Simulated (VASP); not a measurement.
BeS:

```
Be S
1.0
     0.08985    2.42679    2.42679
     2.42679    0.08985    2.42679
     2.42679    2.42679    0.08985
Be S
1 1
Direct
  0.00212 0.00212 0.00212
  0.24788 0.24788 0.24788
```

This cell differs from its parent crystal: epitaxial 111 strain -4.0%.

Base run:

* Program: VASP 6.6.1
* Functional: HSE06
* Potentials or basis: VASP PAW PBE potentials, release 64 (Be, S)
* Cutoff: 520 eV
* k mesh: 6 × 6 × 6
* Occupations: gaussian, width 0.01 eV
* Spin: no spin polarisation

Its results: band gap on the k mesh 3.68 eV, indirect (least direct gap 5.85 eV); pressure 6.2 GPa.

Problem. The run is repeated on the same cell with these changes: functional from HSE06 to PBE. What comes out?

Solution. Band gap on the k mesh 2.75 eV, indirect (least direct gap 4.72 eV); pressure 7.7 GPa.

HSE06 gives the wider gap, since exact exchange removes part of the self-interaction.

Caveats: the PAW data sets were made with another functional, which shifts forces and pressure a little (some runs).

A k mesh can miss the band edges.

Wall time of the runs with 2 atoms in the input: PBE single point, 10 s on one MPI rank of Intel Xeon 6975P-C; HSE06 single point, 7.8 min on one MPI rank of Intel Xeon 6975P-C (Granite Rapids). Launch command: `mpirun -np 1 vasp_std > vasp.out`. This isn't a like-for-like benchmark. The hosts were shared, so the times are rough.
